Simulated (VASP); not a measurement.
PtS2I2, 5 atoms in the cell. Symmetry: Immm, No. 71, orthorhombic system. Conventional cell: a = 3.669 Å, b = 7.235 Å, c = 9.575 Å, α = 90.00°, β = 90.00°, γ = 90.00°. I (site symmetry mm2) has 6 S at 3.31 to 3.34 Å and 4 Pt at 3.47 to 4.06 Å and 7 I at 3.67 to 4.21 Å within 4.4 Å. Within 3.2 Å of Pt (site symmetry mmm) lie 4 S at 2.41 Å. S (site symmetry m2m) has 2 Pt at 2.41 Å and 1 S at 3.13 Å and 6 I at 3.31 to 3.34 Å within 3.4 Å. 

```yaml
Program: VASP 6.6.1
Task: single point
Functional: PBEsol
Potentials_or_basis: VASP PAW PBE potentials, release 64 (I, Pt, S)
Cutoff: 500 eV
k_mesh: 6 × 6 × 6
Occupations: tetrahedron
Spin: no spin polarisation
Dipole_correction: no
Further_INCAR_settings: ALGO = Normal; EDIFF = 1e-06; NBANDS = 26
```

Potentials or basis: VASP PAW PBE potentials, release 64 (I, Pt, S).

The run is started by

```sh
$ cat potpaw_PBE.64/I/POTCAR potpaw_PBE.64/Pt/POTCAR potpaw_PBE.64/S/POTCAR > POTCAR
$ mpirun -np 1 vasp_std > vasp.out
```

Hardware: 1 thread of Intel(R) Xeon(R) Processor (Emerald Rapids) (shared host).

Question: How long does it take, and how much memory?

Answer: Wall time 2.4 min on 1 thread of Intel(R) Xeon(R) Processor (Emerald Rapids) (shared host), peak memory 0.33 GiB. Counts: scf iterations 18, k points 46.
